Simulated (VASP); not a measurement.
A run of VASP 6.6.1 is set up as follows.

The input INCAR:

```
  PREC = Accurate
  ENCUT = 400
  EDIFF = 1E-6
  ISMEAR = 0
  SIGMA = 0.05
  LREAL = F
  LASPH = T
  NELM = 120
  ALGO = Normal
  ISIF = 2
  LWAVE = F
  LCHARG = F
  LDIPOL = T
  IDIPOL = 3
  DIPOL = 0.5 0.5 0.393
  GGA = RP
  IVDW = 12
  NBANDS = 35
  GGA_COMPAT = F
  NELMDL = -8
```

Contents of KPOINTS:

```
regular mesh
0
Gamma
  9 9 1
```

File POSCAR:

```
WSe2
1.0
    3.2854926884      0.0000000000      0.0000000000
   -1.6427463442      2.8453201321      0.0000000000
    0.0000000000      0.0000000000     24.2386466672
Se W
4 2
Direct
    0.3333333333      0.6666666667      0.1856539295
    0.3333333333      0.6666666667      0.3246601777
    0.3333333333      0.8333333333      0.4612189569
    0.3333333333      0.8333333333      0.6002252051
    0.6666666667      0.3333333333      0.2551570536
    0.6666666667      0.5000000000      0.5307220810
```

Potentials or basis: VASP PAW PBE potentials, release 64 (Se, W_sv).

Launch:

```bash
$ cat potpaw_PBE.64/Se/POTCAR potpaw_PBE.64/W_sv/POTCAR > POTCAR
$ mpirun -np 1 vasp_std > vasp.out
```

**Question.** Predict the largest force.

**Answer.** 0.774 eV/Å.

**Question.** Estimate the dispersion energy per atom.

**Answer.** -2.296 eV.

**Question.** What does it give for the band gap on the k mesh?

**Answer.** 1.50 eV (least direct gap 1.63 eV).

Forces on the atoms (eV/Å):
```
Se   0.000  0.002  0.774
Se   0.032 -0.057 -0.705
Se  -0.034  0.057  0.705
Se   0.001 -0.001 -0.774
W    0.009 -0.016  0.020
W   -0.009  0.016 -0.020
```

Caveat: the PAW data sets were made with another functional, which shifts forces and pressure a little; spin-orbit coupling is left out, which moves the levels of the heavy elements.

Timing: the RPBE+D3(BJ) single point behind this (6 atoms in its input) took 3.4 min (wall time) on one MPI rank of Intel Xeon (Emerald Rapids). The host was shared, so the time is rough.
